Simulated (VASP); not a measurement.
# H2CSO in VASP: further runs

The runs below take H2CSO through single point, with r2SCAN+D3(BJ).

Everything below comes from runs of VASP 6.6.1. Logs are shortened: lines on timing, memory, paths and dates and some standing lists are left out, and cuts for length are marked.

## 1. The cell of the first run

The cell holds an amorphous packing of atoms, 25 atoms: a = 7.982 Å, b = 7.982 Å, c = 7.982 Å, α = 90.00°, β = 90.00°, γ = 90.00°.

## 2. Single point, r2SCAN+D3(BJ)

POSCAR reads:

```
H2CSO
1.0
    7.9817290000      0.0000000000      0.0000000000
    0.0000000000      7.9817290000      0.0000000000
    0.0000000000      0.0000000000      7.9817290000
H O C S
10 5 5 5
Direct
    0.0049226783      0.5041599984      0.4270586435
    0.0224611521      0.5946197830      0.4127812961
    0.5799371271      0.9000670766      0.7381515170
    0.5183156619      0.9224754706      0.6721362214
    0.1317749440      0.7175418799      1.0362870283
    0.1600063093      0.6482939992      1.0926740333
    0.1600038637      0.9103202093      0.5609521810
    0.2100514261      0.8951566929      0.4836579115
    0.8065686044      0.6650930903      0.7785708394
    0.8448823935      0.6342318064      0.6995075338
    0.2269862497      0.0660743401     -0.1392544800
    0.5388334341      0.7556945876      0.0434663296
    0.9059277758      0.9629838844      0.0730642602
    0.7264178084      0.2522369946      0.7995248743
    0.4084569950      0.2323843591      0.5519115303
    0.2762515643      0.0981654288     -0.0064633397
    0.5095326990      0.7039043527      0.1757568387
    0.8553149156      0.9776578518      0.2083918147
    0.7631341950      0.3149235900      0.9254290443
    0.3739356922      0.3402920360      0.6423424275
    0.3429222698      0.1431974699      0.1715057240
    0.4700221965      0.6356949299      0.3539649084
    0.7865035153      0.9972731704      0.3895837664
    0.8125192408      0.3992649138      1.0943664147
    0.3276311881      0.4867008843      0.7628511814
```

INCAR.step1 reads:

```
ALGO = Normal
EDIFF = 1E-4
ENCUT = 520
GGA = PE
ISMEAR = -1
LASPH = T
LCHARG = F
LREAL = Auto
LWAVE = T
NBANDS = 63
NELM = 60
PREC = Accurate
SIGMA = 0.05
```

INCAR.step2 reads:

```
ALGO = Normal
EDIFF = 1E-6
ENCUT = 520
ISIF = 2
ISMEAR = -1
ISTART = 1
IVDW = 12
LASPH = T
LCHARG = F
LMIXTAU = T
LREAL = Auto
LWAVE = F
METAGGA = R2SCAN
NBANDS = 63
NELM = 60
PREC = Accurate
SIGMA = 0.05
VDW_A1 = 0.49484001
VDW_A2 = 5.73083694
VDW_S6 = 1.0
VDW_S8 = 0.78981345
```

KPOINTS reads:

```
k-points
0
Gamma
  1 1 1
```

Potentials or basis: VASP PAW PBE potentials, release 64 (H, O, C, S).

Launch:

```console
$ cat potpaw_PBE.64/H/POTCAR potpaw_PBE.64/O/POTCAR potpaw_PBE.64/C/POTCAR potpaw_PBE.64/S/POTCAR > POTCAR
$ cp INCAR.step1 INCAR
$ mpirun -np 1 vasp_gam > vasp.out
$ cp INCAR.step2 INCAR
$ mpirun -np 1 vasp_gam > vasp.out
```

OUTCAR:

```text
EDIFF = 1E-6
   ENCUT = 520
   ISIF = 2
   ISMEAR = -1
   ISTART = 1
   IVDW = 12
   LASPH = T
   LREAL = Auto
   METAGGA = R2SCAN
   NELM = 60
   PREC = Accurate
 IVDW          = 12

 ion  position               nearest neighbor table
   1  0.005  0.504  0.427-   2 0.74
   2  0.022  0.595  0.413-   1 0.74
   3  0.580  0.900  0.738-   4 0.74
   4  0.518  0.922  0.672-   3 0.74
   5  0.132  0.718  0.036-   6 0.75
   6  0.160  0.648  0.093-   5 0.75
   7  0.160  0.910  0.561-   8 0.74
   8  0.210  0.895  0.484-   7 0.74
   9  0.807  0.665  0.779-  10 0.74
  10  0.845  0.634  0.700-   9 0.74
  11  0.227  0.066  0.861-  16 1.16
  12  0.539  0.756  0.043-  17 1.16
  13  0.906  0.963  0.073-  18 1.16
  14  0.726  0.252  0.800-  19 1.16
  15  0.408  0.232  0.552-  20 1.16
  16  0.276  0.098  0.994-  11 1.16  21 1.56
  17  0.510  0.704  0.176-  12 1.16  22 1.56
  18  0.855  0.978  0.208-  13 1.16  23 1.55
  19  0.763  0.315  0.925-  14 1.16  24 1.56
  20  0.374  0.340  0.642-  15 1.16  25 1.56
  21  0.343  0.143  0.172-  16 1.56
  22  0.470  0.636  0.354-  17 1.56
  23  0.787  0.997  0.390-  18 1.55
  24  0.813  0.399  0.094-  19 1.56
  25  0.328  0.487  0.763-  20 1.56

  LATTYP: Found a simple cubic cell.
 ALAT       =     7.9817290000

  Lattice vectors:

 A1 = (   7.9817290000,   0.0000000000,   0.0000000000)
 A2 = (   0.0000000000,   7.9817290000,   0.0000000000)
 A3 = (   0.0000000000,   0.0000000000,   7.9817290000)

Analysis of symmetry for initial positions (statically):
=====================================================================
 Subroutine PRICEL returns:
 Original cell was already a primitive cell.

 Routine SETGRP: Setting up the symmetry group for a
 simple cubic supercell.

 Subroutine GETGRP returns: Found  1 space group operations
 (whereof  1 operations were pure point group operations)
 out of a pool of 48 trial point group operations.

The static configuration has the point symmetry C_1 .

Analysis of symmetry for dynamics (positions and initial velocities):
=====================================================================
 Subroutine PRICEL returns:
 Original cell was already a primitive cell.

 Routine SETGRP: Setting up the symmetry group for a
 simple cubic supercell.

 Subroutine GETGRP returns: Found  1 space group operations
 (whereof  1 operations were pure point group operations)
 out of a pool of 48 trial point group operations.

The dynamic configuration has the point symmetry C_1 .

 Subroutine INISYM returns: Found  1 space group operations
 (whereof  1 operations are pure point group operations),
 and found     1 'primitive' translations

----------------------------------------------------------------------------------------

                                     Primitive cell

  volume of cell :     508.5000

  direct lattice vectors                    reciprocal lattice vectors
     7.981729000  0.000000000  0.000000000     0.125286138  0.000000000  0.000000000
     0.000000000  7.981729000  0.000000000     0.000000000  0.125286138  0.000000000
     0.000000000  0.000000000  7.981729000     0.000000000  0.000000000  0.125286138

  length of vectors
     7.981729000  7.981729000  7.981729000     0.125286138  0.125286138  0.125286138

  position of ions in fractional coordinates (direct lattice)
     0.004922678  0.504159998  0.427058643
     0.022461152  0.594619783  0.412781296
     0.579937127  0.900067077  0.738151517
     0.518315662  0.922475471  0.672136221
     0.131774944  0.717541880  0.036287028
     0.160006309  0.648293999  0.092674033
[... 17 lines left out ...]
     0.812519241  0.399264914  0.094366415
     0.327631188  0.486700884  0.762851181

  ion indices of the primitive-cell ions
   primitive index   ion index
                 1           1
                 2           2
                 3           3
                 4           4
                 5           5
                 6           6
[... 17 lines left out ...]
                24          24
                25          25

----------------------------------------------------------------------------------------

 KPOINTS: k-points

Automatic generation of k-mesh.
 Grid dimensions read from file:
 generate k-points for:    1    1    1

 Generating k-lattice:

  Cartesian coordinates                     Fractional coordinates (reciprocal lattice)
     0.125286138  0.000000000  0.000000000     1.000000000  0.000000000  0.000000000
     0.000000000  0.125286138  0.000000000     0.000000000  1.000000000  0.000000000
     0.000000000  0.000000000  0.125286138     0.000000000  0.000000000  1.000000000

  Length of vectors
     0.125286138  0.125286138  0.125286138

  Shift w.r.t. Gamma in fractional coordinates (k-lattice)
     0.000000000  0.000000000  0.000000000

 Subroutine IBZKPT returns following result:
 ===========================================

 Found      1 irreducible k-points:

 Following reciprocal coordinates:
            Coordinates               Weight
  0.000000  0.000000  0.000000      1.000000
   k-points           NKPTS =      1   k-points in BZ     NKDIM =      1   number of bands    NBANDS=     63
   number of dos      NEDOS =    301   number of ions     NIONS =     25
   total plane-waves  NPLWV = 216000
   dimension x,y,z NGX =    60 NGY =   60 NGZ =   60
   dimension x,y,z NGXF=   120 NGYF=  120 NGZF=  120
   ions per type =              10   5   5   5
   NGX,Y,Z   is equivalent  to a cutoff of  12.50, 12.50, 12.50 a.u.
   NGXF,Y,Z  is equivalent  to a cutoff of  24.99, 24.99, 24.99 a.u.
 SYSTEM =  unknown system
   PREC   = accura    normal or accurate (medium, high low for compatibility)
   ISTART =      1    job   : 0-new  1-cont  2-samecut
   ICHARG =      0    charge: 1-file 2-atom 10-const
   ISPIN  =      1    spin polarized calculation?
   LNONCOLLINEAR =      F non collinear calculations
   LSORBIT =      F    spin-orbit coupling
   LASPH  =      T    aspherical Exc in radial PAW
   ENCUT  =  520.0 eV  38.22 Ry    6.18 a.u.  14.84 14.84 14.84*2*pi/ulx,y,z
   NELM   =     60;   NELMIN=  2; NELMDL=  0     # of ELM steps
   EDIFF  = 0.1E-05   stopping-criterion for ELM
   LREAL  =      T    real-space projection
   EDIFFG = 0.1E-04   stopping-criterion for IOM
   NSW    =      0    number of steps for IOM
   IBRION =     -1    ionic relax: 0-MD 1-quasi-New 2-CG
   NFREE  =      0    steps in history (QN), initial steepest desc. (CG)
   ISIF   =      2    stress and relaxation
   ISYM   =      2    0-nonsym 1-usesym 2-fastsym
   POTIM  = 0.5000    time-step for ionic-motion
   TEBEG  =    0.0;   TEEND  =   0.0 temperature during run
   PSTRESS=    0.0 pullay stress
   NELECT =      90.0000    total number of electrons
   NUPDOWN=      -1.0000    fix difference up-down
   EMIN   =  10.00;   EMAX   =-10.00  energy-range for DOS
   EFERMI =   0.00;   METHOD = LEGACY
   ISMEAR =    -1;   SIGMA  =   0.05  broadening in eV -4-tet -1-fermi 0-gaus
   EFERMI_NEDOS =   21; number of points for ismear=-14 and -15
   IALGO  =     38    algorithm
   IMIX   =      4    mixing-type and parameters
     AMIX     =   0.40;   BMIX     =  1.00
     AMIX_MAG =   1.60;   BMIX_MAG =  1.00
  volume/ion in A,a.u.               =      20.34       137.26
  Fermi-wavevector in a.u.,A,eV,Ry     =   0.919162  1.736964 11.495000  0.844859
  Thomas-Fermi vector in A             =   2.044325
   LORBIT       =      0    0 simple, 1 ext, 2 COOP (PROOUT), +10 PAW based schemes
   METAGGA = R2SCAN    functional components
   LHFCALC =     F    Hartree Fock is set to
   AEXX    =    0.0000 exact exchange contribution
   IVDW    =    12    specifies the selected vdW correction
   LEPSILON=     F    determine dielectric tensor
   LRPA    =     F    only Hartree local field effects (RPA)
 non-spin polarized calculation
  energy-cutoff  :      520.00
  volume of cell :      508.50
 maximum number of plane-waves:      6807
 NGX is ok and might be reduce to    60
   NGX = 29   NGY = 29   NGZ = 29

 number of electron      89.9999994 magnetization

 Free energy of the ion-electron system (eV)
  ---------------------------------------------------
  ext. energy  EPLUGINS =         0.00000000
  ---------------------------------------------------
  free energy    TOTEN  =      -161.61750210 eV

  energy without entropy =     -161.61750210  energy(sigma->0) =     -161.61750210

 E-fermi :  -2.5255     XC(G=0):  -6.4708

 val. band max:       -3.7811359835   @ k =   0.0000   0.0000   0.0000
 cond. band min:       1.6382146217   @ k =   0.0000   0.0000   0.0000
 fundamental gap:      5.4193506052
 Fermi energy:        -2.5255272601

 k-point     1 :       0.0000    0.0000    0.0000
  band No.  band energies     occupation
      1     -26.6392      2.00000
      2     -26.5901      2.00000
      3     -26.5213      2.00000
      4     -26.5012      2.00000
      5     -26.4564      2.00000
      6     -17.9206      2.00000
[... 49 lines left out ...]
     56       3.1447      0.00000
     57       3.8469      0.00000
 [bands above 57 left out]

------------------------ aborting loop because EDIFF is reached ----------------------------------------

 Edisp (eV)   -0.74296

 E8    (eV) :    -0.1579

  FORCE on cell =-STRESS in cart. coord.  units (eV):
  Direction    XX          YY          ZZ          XY          YZ          ZX
  --------------------------------------------------------------------------------------
  -------------------------------------------------------------------------------------
  Total      -0.76827     0.14863     1.86903     0.03920     0.15515    -0.40122
  in kB      -2.42065     0.46830     5.88891     0.12351     0.48885    -1.26416
  external pressure =        1.31 kB  Pullay stress =        0.00 kB

 VOLUME and BASIS-vectors are now :
 -----------------------------------------------------------------------------
  energy-cutoff  :      520.00
  volume of cell :      508.50
      direct lattice vectors                 reciprocal lattice vectors
     7.981729000  0.000000000  0.000000000     0.125286138  0.000000000  0.000000000
     0.000000000  7.981729000  0.000000000     0.000000000  0.125286138  0.000000000
     0.000000000  0.000000000  7.981729000     0.000000000  0.000000000  0.125286138

 POSITION                                       TOTAL-FORCE (eV/Angst)
 -----------------------------------------------------------------------------------
      0.03929      4.02407      3.40867         0.004185      0.016941     -0.005843
      0.17928      4.74609      3.29471        -0.003717     -0.029018     -0.001712
      4.62890      7.18409      5.89173        -0.000590     -0.000469      0.000116
      4.13706      7.36295      5.36481        -0.005659      0.003481      0.005650
      1.05179      5.72722      0.28963         0.039865     -0.097546      0.088725
      1.27713      5.17451      0.73970        -0.044614      0.110368     -0.080629
[... 17 lines left out ...]
      6.48531      3.18682      0.75321        -0.056717     -0.135538     -0.255697
      2.61506      3.88471      6.08887         0.069162     -0.171685     -0.138496
 -----------------------------------------------------------------------------------
    total drift:                               -0.006318      0.004871      0.004025

  FREE ENERGIE OF THE ION-ELECTRON SYSTEM (eV)
  ---------------------------------------------------
  free  energy   TOTEN  =      -162.3604572612 eV

  energy  without entropy=     -162.3604572611  energy(sigma->0) =     -162.36045726
```

It took 5 min on 1 thread of AMD EPYC 7R43 (Zen 3), shared host; peak memory 0.5 GiB.

Results:

| Item | Value |
| --- | --- |
| Free energy | -162.3605 eV |
| Pressure | 0.1 GPa |
| Largest force | 1.192 eV/Å |
| Band gap on the k mesh | 5.42 eV |
| Dispersion energy per atom | -0.030 eV |

Forces on the atoms (eV/Å):
```
H    0.004  0.017 -0.006
H   -0.004 -0.029 -0.002
H   -0.001  0.000  0.000
H   -0.006  0.003  0.006
H    0.040 -0.098  0.089
H   -0.045  0.110 -0.081
H    0.039 -0.012 -0.045
H   -0.029  0.005  0.051
H   -0.001  0.008  0.015
H    0.002  0.004 -0.015
O   -0.282 -0.194 -0.683
O    0.195  0.351 -0.908
O    0.344 -0.088 -0.893
O   -0.165 -0.268 -0.561
O    0.213 -0.667 -0.566
C    0.341  0.218  0.941
C   -0.233 -0.422  1.090
C   -0.401  0.116  1.085
C    0.238  0.396  0.780
C   -0.269  0.843  0.707
S   -0.112 -0.056 -0.258
S    0.049  0.073 -0.177
S    0.067 -0.004 -0.176
S   -0.057 -0.136 -0.256
S    0.069 -0.172 -0.138
```

Stress tensor (GPa, compression positive):
```
-0.24  0.01 -0.13
 0.01  0.05  0.05
-0.13  0.05  0.59
```

Levels at points of the mesh, in eV from the valence-band top:
```
           k point  band 42  band 43  band 44  band 45  band 46  band 47  band 48  band 49
(0.00, 0.00, 0.00)    -0.17    -0.09    -0.06     0.00     5.42     5.50     5.57     5.65
```

Caveat: the k points lie up to 0.79 Å⁻¹ apart; the PAW data sets were made with another functional, which shifts forces and pressure a little.

## 3. Single point, r2SCAN+D3(BJ)

POSCAR reads:

```
H2CSO
1.0
    7.9817290000      0.0000000000      0.0000000000
    0.0000000000      7.9817290000      0.0000000000
    0.0000000000      0.0000000000      7.9817290000
H O C S
10 5 5 5
Direct
    0.0170639720      0.5351597379      0.4408819192
    0.0438501483      0.5950590405      0.3788778096
    0.5749130295      0.8935282067      0.7296539384
    0.5024475273      0.8912104132      0.6794643116
    0.1693116867      0.7328362063      1.0554730686
    0.1804496244      0.6486689789      1.0998494186
    0.1485267165      0.8808116637      0.5599037502
    0.2097916379      0.8902582385      0.4959952912
    0.8149487411      0.6956763378      0.7572670032
    0.8417349173      0.6072493817      0.7184658863
    0.2169204191      0.0678424437     -0.1414856355
    0.5467988202      0.7560642563      0.0453285247
    0.9027367379      0.9582384969      0.0772890185
    0.7251561660      0.2473900079      0.7950908882
    0.4163884792      0.2320424560      0.5556064356
    0.2647546666      0.1027847475     -0.0070160237
    0.5048906070      0.6986456193      0.1707775345
    0.8563683382      0.9830326236      0.2138634374
    0.7663753054      0.3068257517      0.9189863499
    0.3727513174      0.3379468283      0.6424046720
    0.3422065570      0.1476747707      0.1707399487
    0.4707000200      0.6324694812      0.3527305926
    0.7914951760      0.9982047749      0.3958791385
    0.8092231646      0.3997379515      1.0889871104
    0.3233760505      0.4843186232      0.7562521855
```

INCAR.step1 reads:

```
SYSTEM = H2CSO
ALGO     = Normal         ! electronic algorithm
EDIFF    = 1E-4           ! SCF threshold, eV
ENCUT    = 520            ! plane-wave cutoff, eV
GGA      = PE             ! functional
ISMEAR   = -1             ! smearing method
LASPH    = .TRUE.         ! aspherical terms in the spheres
LCHARG   = .FALSE.        ! write CHGCAR
LREAL    = Auto         
LWAVE    = .TRUE.         ! write WAVECAR
NBANDS   = 63             ! bands
NELM     = 80             ! most SCF steps
PREC     = Accurate       ! precision mode
SIGMA    = 0.05           ! smearing width, eV
```

INCAR.step2 reads:

```
SYSTEM = H2CSO
ALGO     = Normal         ! electronic algorithm
EDIFF    = 1E-6           ! SCF threshold, eV
ENCUT    = 520            ! plane-wave cutoff, eV
ISIF     = 2              ! what is computed and relaxed
ISMEAR   = -1             ! smearing method
ISTART   = 1            
IVDW     = 12             ! dispersion correction
LASPH    = .TRUE.         ! aspherical terms in the spheres
LCHARG   = .FALSE.        ! write CHGCAR
LMIXTAU  = .TRUE.       
LREAL    = Auto         
LWAVE    = .FALSE.        ! write WAVECAR
METAGGA  = R2SCAN         ! meta-GGA
NBANDS   = 63             ! bands
NELM     = 80             ! most SCF steps
PREC     = Accurate       ! precision mode
SIGMA    = 0.05           ! smearing width, eV
VDW_A1   = 0.49484001   
VDW_A2   = 5.73083694   
VDW_S6   = 1.0          
VDW_S8   = 0.78981345
```

KPOINTS reads:

```
k-points
0
G
  1 1 1
  0 0 0
```

Potentials or basis: VASP PAW PBE potentials, release 64 (H, O, C, S).

Launch:

```console
$ cat potpaw_PBE.64/H/POTCAR potpaw_PBE.64/O/POTCAR potpaw_PBE.64/C/POTCAR potpaw_PBE.64/S/POTCAR > POTCAR
$ cp INCAR.step1 INCAR
$ mpirun -np 1 vasp_gam > vasp.out
$ cp INCAR.step2 INCAR
$ mpirun -np 1 vasp_gam > vasp.out
```

Run time: 4.9 min. Hardware: 1 thread of AMD EPYC 7R43 (Zen 3), shared host; peak memory 0.51 GiB.

It converged, with:

```
Free energy                : -162.0001 eV
Pressure                   : 0.2 GPa
Largest force              : 3.593 eV/Å
Band gap on the k mesh     : 5.38 eV
Dispersion energy per atom : -0.030 eV
```

Forces on the atoms (eV/Å):
```
H   -0.276 -0.591  0.575
H    0.253  0.564 -0.585
H    1.279  0.049  0.913
H   -1.289 -0.013 -0.911
H    0.017 -0.617  0.293
H   -0.131  0.625 -0.351
H   -0.873 -0.123  0.929
H    0.895  0.140 -0.918
H    0.442 -1.469 -0.620
H   -0.429  1.479  0.604
O    0.018  0.213  0.745
O    0.051  0.482 -1.649
O    0.125  0.295 -0.179
O   -0.395 -1.098 -1.919
O    0.471 -1.672 -1.296
C    0.727  0.069  0.658
C    0.187 -0.556  2.458
C   -0.084 -0.559  0.082
C    0.512  1.851  3.036
C   -0.062  0.806  0.537
S   -0.792 -0.313 -1.393
S   -0.116  0.091 -0.747
S   -0.049  0.270  0.099
S   -0.071 -0.776 -1.105
S   -0.410  0.853  0.743
```

Stress tensor (GPa, compression positive):
```
 0.11 -0.13 -0.63
-0.13  0.23  0.04
-0.63  0.04  0.20
```

Levels at points of the mesh, in eV from the valence-band top:
```
           k point  band 43  band 44  band 45  band 46  band 47  band 48
(0.00, 0.00, 0.00)    -0.11    -0.05     0.00     5.38     5.46     5.48
```

Caveat: the k points lie up to 0.79 Å⁻¹ apart; the PAW data sets were made with another functional, which shifts forces and pressure a little.
